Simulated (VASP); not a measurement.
# LaB6 (P1) in VASP: single point with PBE

Aim: the single point of LaB6 with PBE.

All numbers are computed with VASP 6.6.1; they aren't measurements. Logs are shortened: lines on timing, memory, paths and dates and some standing lists are left out, and cuts for length are marked.

## 1. The cell of the first run

The typed cell holds 7 atoms: a = 4.176 Å, b = 4.176 Å, c = 4.144 Å, α = 90.59°, β = 90.77°, γ = 89.55°.

## 2. Single point, PBE

INCAR reads:

```
  PREC = Accurate
  ENCUT = 500
  EDIFF = 1E-6
  ISMEAR = -1
  SIGMA = 0.1
  LREAL = False
  LASPH = True
  NELM = 200
  ALGO = Normal
  ISIF = 2
  LWAVE = False
  LCHARG = True
  GGA = PE
  LELF = True
  LVHAR = True
  NBANDS = 24
  GGA_COMPAT = False
  LMAXMIX = 6
```

KPOINTS reads:

```
Automatic mesh
0
Gamma
  4 4 4
  0.5 0 0.5
```

POSCAR reads:

```
LaB6
1.0
    4.1754334800      0.0162412800     -0.0279261700
    0.0162412800      4.1754705900     -0.0214627700
   -0.0279261700     -0.0214627700      4.1437012900
La B
1 6
Direct
    0.0066750000      0.9958870000      0.9987350000
    0.2028310000      0.5028950000      0.4962190000
    0.4984010000      0.2036530000      0.5034730000
    0.8082060000      0.4884070000      0.4984380000
    0.5048660000      0.8105750000      0.4950880000
    0.5008880000      0.5029300000      0.2010900000
    0.4946300000      0.4959730000      0.7939570000
```

Potentials or basis: VASP PAW PBE potentials, release 64 (La, B).

The run is started by

```sh
$ cat potpaw_PBE.64/La/POTCAR potpaw_PBE.64/B/POTCAR > POTCAR
$ mpirun -np 1 vasp_std > vasp.out
```

OUTCAR:

```text
PREC = Accurate
   ENCUT = 500
   EDIFF = 1E-6
   ISMEAR = -1
   LREAL = False
   LASPH = True
   NELM = 200
   ISIF = 2
   GGA = PE

 ion  position               nearest neighbor table
   1  0.007  0.996  0.999-
   2  0.203  0.503  0.496-   4 1.65   7 1.72   3 1.75   6 1.76   5 1.81
   3  0.498  0.204  0.503-   5 1.64   7 1.71   2 1.75   4 1.76   6 1.78
   4  0.808  0.488  0.498-   2 1.65   3 1.76   6 1.77   7 1.80   5 1.84
   5  0.505  0.811  0.495-   3 1.64   6 1.76   2 1.81   7 1.82   4 1.84
   6  0.501  0.503  0.201-   7 1.69   2 1.76   5 1.76   4 1.77   3 1.78
   7  0.495  0.496  0.794-   6 1.69   3 1.71   2 1.72   4 1.80   5 1.82

  LATTYP: Found a triclinic cell.
 ALAT       =     4.1755584532
 B/A-ratio  =     1.4086776357
 C/A-ratio  =     1.7457720533
 COS(alpha) =     0.0012517891
 COS(beta)  =     0.5849321359
 COS(gamma) =     0.7043390076

  Lattice vectors:

 A1 = (   4.1754334800,   0.0162412800,  -0.0279261700)
 A2 = (   4.1591922000,  -4.1592293100,  -0.0064634000)
 A3 = (   4.2196009300,   4.2131746400,  -4.1930902300)

Analysis of symmetry for initial positions (statically):
=====================================================================
 Subroutine PRICEL returns:
 Original cell was already a primitive cell.

 Routine SETGRP: Setting up the symmetry group for a
 triclinic supercell.

 Subroutine GETGRP returns: Found  1 space group operations
 (whereof  1 operations were pure point group operations)
 out of a pool of  2 trial point group operations.

The static configuration has the point symmetry C_1 .

Analysis of symmetry for dynamics (positions and initial velocities):
=====================================================================
 Subroutine PRICEL returns:
 Original cell was already a primitive cell.

 Routine SETGRP: Setting up the symmetry group for a
 triclinic supercell.

 Subroutine GETGRP returns: Found  1 space group operations
 (whereof  1 operations were pure point group operations)
 out of a pool of  2 trial point group operations.

The dynamic configuration has the point symmetry C_1 .

 Subroutine INISYM returns: Found  1 space group operations
 (whereof  1 operations are pure point group operations),
 and found     1 'primitive' translations

----------------------------------------------------------------------------------------

                                     Primitive cell

  volume of cell :      72.2367

  direct lattice vectors                    reciprocal lattice vectors
     4.175433480  0.016241280 -0.027926170     0.239510447 -0.000923348  0.001609380
     0.016241280  4.175470590 -0.021462770    -0.000923348  0.239503899  0.001234315
    -0.027926170 -0.021462770  4.143701290     0.001609380  0.001234315  0.241347377

  length of vectors
     4.175558453  4.175557337  4.143850975     0.239517634  0.239508860  0.241355899

  position of ions in fractional coordinates (direct lattice)
     0.006675000  0.995887000  0.998735000
     0.202831000  0.502895000  0.496219000
     0.498401000  0.203653000  0.503473000
     0.808206000  0.488407000  0.498438000
     0.504866000  0.810575000  0.495088000
     0.500888000  0.502930000  0.201090000
     0.494630000  0.495973000  0.793957000

  ion indices of the primitive-cell ions
   primitive index   ion index
                 1           1
                 2           2
                 3           3
                 4           4
                 5           5
                 6           6
                 7           7

----------------------------------------------------------------------------------------

 KPOINTS: Automatic mesh

Automatic generation of k-mesh.
 Grid dimensions read from file:
 generate k-points for:    4    4    4

 Generating k-lattice:

  Cartesian coordinates                     Fractional coordinates (reciprocal lattice)
     0.059877612 -0.000230837  0.000402345     0.250000000  0.000000000 -0.000000000
    -0.000230837  0.059875975  0.000308579    -0.000000000  0.250000000  0.000000000
     0.000402345  0.000308579  0.060336844    -0.000000000  0.000000000  0.250000000

  Length of vectors
     0.059879409  0.059877215  0.060338975

  Shift w.r.t. Gamma in fractional coordinates (k-lattice)
     0.500000000  0.000000000  0.500000000

 Subroutine IBZKPT returns following result:
 ===========================================

 Found     32 irreducible k-points:

 Following reciprocal coordinates:
            Coordinates               Weight
  0.125000 -0.000000  0.125000      2.000000
  0.375000  0.000000  0.125000      2.000000
 -0.375000 -0.000000  0.125000      2.000000
 -0.125000 -0.000000  0.125000      2.000000
  0.125000  0.250000  0.125000      2.000000
  0.375000  0.250000  0.125000      2.000000
[... 16 lines left out ...]
 -0.375000  0.250000  0.375000      2.000000
 -0.125000  0.250000  0.375000      2.000000
 [... further k-points ...]
   k-points           NKPTS =     32   k-points in BZ     NKDIM =     32   number of bands    NBANDS=     24
   number of dos      NEDOS =    301   number of ions     NIONS =      7
   total plane-waves  NPLWV =  27000
   dimension x,y,z NGX =    30 NGY =   30 NGZ =   30
   dimension x,y,z NGXF=    60 NGYF=   60 NGZF=   60
   ions per type =               1   6
   NGX,Y,Z   is equivalent  to a cutoff of  11.94, 11.94, 12.04 a.u.
   NGXF,Y,Z  is equivalent  to a cutoff of  23.89, 23.89, 24.07 a.u.
 SYSTEM =  unknown system
   PREC   = accura    normal or accurate (medium, high low for compatibility)
   ISTART =      0    job   : 0-new  1-cont  2-samecut
   ICHARG =      2    charge: 1-file 2-atom 10-const
   ISPIN  =      1    spin polarized calculation?
   LNONCOLLINEAR =      F non collinear calculations
   LSORBIT =      F    spin-orbit coupling
   LASPH  =      T    aspherical Exc in radial PAW
   ENCUT  =  500.0 eV  36.75 Ry    6.06 a.u.   7.61  7.61  7.56*2*pi/ulx,y,z
   NELM   =    200;   NELMIN=  2; NELMDL= -5     # of ELM steps
   EDIFF  = 0.1E-05   stopping-criterion for ELM
   LREAL  =      F    real-space projection
   EDIFFG = 0.1E-04   stopping-criterion for IOM
   NSW    =      0    number of steps for IOM
   IBRION =     -1    ionic relax: 0-MD 1-quasi-New 2-CG
   NFREE  =      0    steps in history (QN), initial steepest desc. (CG)
   ISIF   =      2    stress and relaxation
   ISYM   =      2    0-nonsym 1-usesym 2-fastsym
   POTIM  = 0.5000    time-step for ionic-motion
   TEBEG  =    0.0;   TEEND  =   0.0 temperature during run
   PSTRESS=    0.0 pullay stress
   NELECT =      29.0000    total number of electrons
   NUPDOWN=      -1.0000    fix difference up-down
   EMIN   =  10.00;   EMAX   =-10.00  energy-range for DOS
   EFERMI =   0.00;   METHOD = LEGACY
   ISMEAR =    -1;   SIGMA  =   0.10  broadening in eV -4-tet -1-fermi 0-gaus
   EFERMI_NEDOS =   21; number of points for ismear=-14 and -15
   IALGO  =     38    algorithm
   IMIX   =      4    mixing-type and parameters
     AMIX     =   0.40;   BMIX     =  1.00
     AMIX_MAG =   1.60;   BMIX_MAG =  1.00
  volume/ion in A,a.u.               =      10.32        69.64
  Fermi-wavevector in a.u.,A,eV,Ry     =   1.207688  2.282200 19.844249  1.458511
  Thomas-Fermi vector in A             =   2.343319
   LORBIT       =      0    0 simple, 1 ext, 2 COOP (PROOUT), +10 PAW based schemes
   GGA     = PE    functional components
   LHFCALC =     F    Hartree Fock is set to
   AEXX    =    0.0000 exact exchange contribution
   IVDW    =     0    specifies the selected vdW correction
   LEPSILON=     F    determine dielectric tensor
   LRPA    =     F    only Hartree local field effects (RPA)
 non-spin polarized calculation
  energy-cutoff  :      500.00
  volume of cell :       72.24
 maximum number of plane-waves:      1849
 NGX is ok and might be reduce to    30

 number of electron      29.0000001 magnetization

 Free energy of the ion-electron system (eV)
  ---------------------------------------------------
  ext. energy  EPLUGINS =         0.00000000
  ---------------------------------------------------
  free energy    TOTEN  =       -48.91312947 eV

  energy without entropy =      -48.86313372  energy(sigma->0) =      -48.88813159

 E-fermi :   8.3898     XC(G=0): -11.2279

 val. band max:        8.3859463631   @ k =  -0.3750  -0.2500   0.1250
 cond. band min:       8.5151014456   @ k =  -0.1250  -0.0000   0.1250
 fundamental gap:      0.1291550825
 Fermi energy:         8.3897642720

 k-point     1 :       0.1250   -0.0000    0.1250
  band No.  band energies     occupation
      1     -24.5595      2.00000
      2      -8.4944      2.00000
      3      -8.3564      2.00000
      4      -8.2711      2.00000
      5      -6.6441      2.00000
      6      -0.2917      2.00000
[... 16 lines left out ...]
     23      10.6982      0.00000
     24      11.6131      0.00000

 k-point     2 :       0.3750    0.0000    0.1250
  band No.  band energies     occupation
      1     -24.5434      2.00000
      2      -8.9186      2.00000
      3      -8.3184      2.00000
      4      -8.2181      2.00000
      5      -6.1514      2.00000
      6      -1.7380      2.00000
[... 16 lines left out ...]
     23      10.7523      0.00000
     24      11.0625      0.00000

 k-point     3 :      -0.3750   -0.0000    0.1250
  band No.  band energies     occupation
      1     -24.5435      2.00000
      2      -8.9134      2.00000
      3      -8.3153      2.00000
      4      -8.2185      2.00000
      5      -6.1660      2.00000
      6      -1.7445      2.00000
[... 16 lines left out ...]
     23      10.7408      0.00000
     24      11.0150      0.00000

 k-point     4 :      -0.1250   -0.0000    0.1250
  band No.  band energies     occupation
      1     -24.5596      2.00000
      2      -8.4778      2.00000
      3      -8.3627      2.00000
      4      -8.2712      2.00000
      5      -6.6595      2.00000
      6      -0.3664      2.00000
[... 16 lines left out ...]
     23      10.7107      0.00000
     24      11.4648      0.00000

 k-point     5 :       0.1250    0.2500    0.1250
  band No.  band energies     occupation
      1     -24.5483      2.00000
      2      -8.6797      2.00000
      3      -8.3688      2.00000
      4      -8.3136      2.00000
      5      -6.3518      2.00000
      6      -1.0427      2.00000
[... 16 lines left out ...]
     23      10.9275      0.00000
     24      11.2417      0.00000

 k-point     6 :       0.3750    0.2500    0.1250
  band No.  band energies     occupation
      1     -24.5325      2.00000
      2      -8.7870      2.00000
      3      -8.4832      2.00000
      4      -8.2759      2.00000
      5      -6.2138      2.00000
      6      -1.3435      2.00000
[... 16 lines left out ...]
     23      11.1018      0.00000
     24      11.5215      0.00000
[... 379 lines left out ...]
 k-point    21 :       0.1250    0.2500    0.3750
  band No.  band energies     occupation
      1     -24.5309      2.00000
      2      -8.8151      2.00000
      3      -8.4777      2.00000
      4      -8.2664      2.00000
      5      -6.2012      2.00000
      6      -1.1947      2.00000
[... 16 lines left out ...]
     23      11.0529      0.00000
     24      11.6522      0.00000

 k-point    22 :       0.3750    0.2500    0.3750
  band No.  band energies     occupation
      1     -24.5156      2.00000
      2      -8.6598      2.00000
      3      -8.5886      2.00000
      4      -8.3916      2.00000
      5      -6.2184      2.00000
      6      -1.1112      2.00000
[... 16 lines left out ...]
     23      11.6342      0.00000
     24      12.0083      0.00000

 k-point    23 :      -0.3750    0.2500    0.3750
  band No.  band energies     occupation
      1     -24.5156      2.00000
      2      -8.6557      2.00000
      3      -8.5869      2.00000
      4      -8.3936      2.00000
      5      -6.2290      2.00000
      6      -1.1777      2.00000
[... 16 lines left out ...]
     23      11.6778      0.00000
     24      12.0045      0.00000

 k-point    24 :      -0.1250    0.2500    0.3750
  band No.  band energies     occupation
      1     -24.5309      2.00000
      2      -8.8094      2.00000
      3      -8.4827      2.00000
      4      -8.2640      2.00000
      5      -6.2102      2.00000
      6      -1.1756      2.00000
[... 16 lines left out ...]
     23      11.0781      0.00000
     24      11.5503      0.00000

 [... further k-points ...]

------------------------ aborting loop because EDIFF is reached ----------------------------------------

  FORCE on cell =-STRESS in cart. coord.  units (eV):
  Direction    XX          YY          ZZ          XY          YZ          ZX
  --------------------------------------------------------------------------------------
  -------------------------------------------------------------------------------------
  Total       -1.0237238     -0.7330643      0.5551850     -0.1992758      1.1981067      0.8538189
  in kB      -22.7057343    -16.2590359     12.3137542     -4.4198474     26.5734679     18.9373201
  external PRESSURE =      -8.8836720 kB  Pullay stress =       0.0000000 kB

 VOLUME and BASIS-vectors are now :
 -----------------------------------------------------------------------------
  energy-cutoff  :      500.00
  volume of cell :       72.24
      direct lattice vectors                 reciprocal lattice vectors
     4.175433480  0.016241280 -0.027926170     0.239510447 -0.000923348  0.001609380
     0.016241280  4.175470590 -0.021462770    -0.000923348  0.239503899  0.001234315
    -0.027926170 -0.021462770  4.143701290     0.001609380  0.001234315  0.241347377

 POSITION                                       TOTAL-FORCE (eV/Angst)
 -----------------------------------------------------------------------------------
      0.01615      4.13697      4.11690        -0.119340      0.053746     -0.011748
      0.84122      2.09247      2.03973        -0.025590      0.074747     -0.111136
      2.07029      0.84764      2.06795         0.382762      0.075802     -0.529650
      3.36862      2.04176      2.03233        -0.832888      0.711101      0.074543
      2.10737      3.38211      2.02000        -0.088302     -1.522886      0.298817
      2.09398      2.10379      0.80847         0.025913     -0.081754     -0.662339
      2.05118      2.06191      3.26546         0.657445      0.689244      0.941513
 -----------------------------------------------------------------------------------
    total drift:                                0.000134     -0.000001     -0.000000

  FREE ENERGIE OF THE ION-ELECTRON SYSTEM (eV)
  ---------------------------------------------------
  free  energy   TOTEN  =       -48.9131294708 eV

  energy  without entropy=      -48.8631337174  energy(sigma->0) =      -48.88813159
```

Run time: 60 s. Hardware: 1 thread of AMD EPYC 7R43 (Zen 3), shared host; peak memory 0.17 GiB.

What came out:

* Free energy: -48.9131 eV
* Pressure: -0.9 GPa
* Largest force: 1.554 eV/Å
* Band gap on the k mesh: zero (an odd number of electrons rules out a gap without spin polarisation)

Forces on the atoms (eV/Å):
```
La  -0.119  0.054 -0.012
B   -0.026  0.075 -0.111
B    0.383  0.076 -0.530
B   -0.833  0.711  0.075
B   -0.088 -1.523  0.299
B    0.026 -0.082 -0.662
B    0.657  0.689  0.942
```

Stress tensor (GPa, compression positive):
```
-2.27 -0.44  1.89
-0.44 -1.63  2.66
 1.89  2.66  1.23
```

Caveat: the k points lie up to 0.38 Å⁻¹ apart, too coarse for converged energies and pressures of a metal; spin-orbit coupling is left out, which moves the levels of the heavy elements; an odd number of electrons without spin polarisation forces a metal; a magnetic or distorted state may lie lower.

The gap in the log of VASP goes by the Fermi energy; the results here count the filled bands.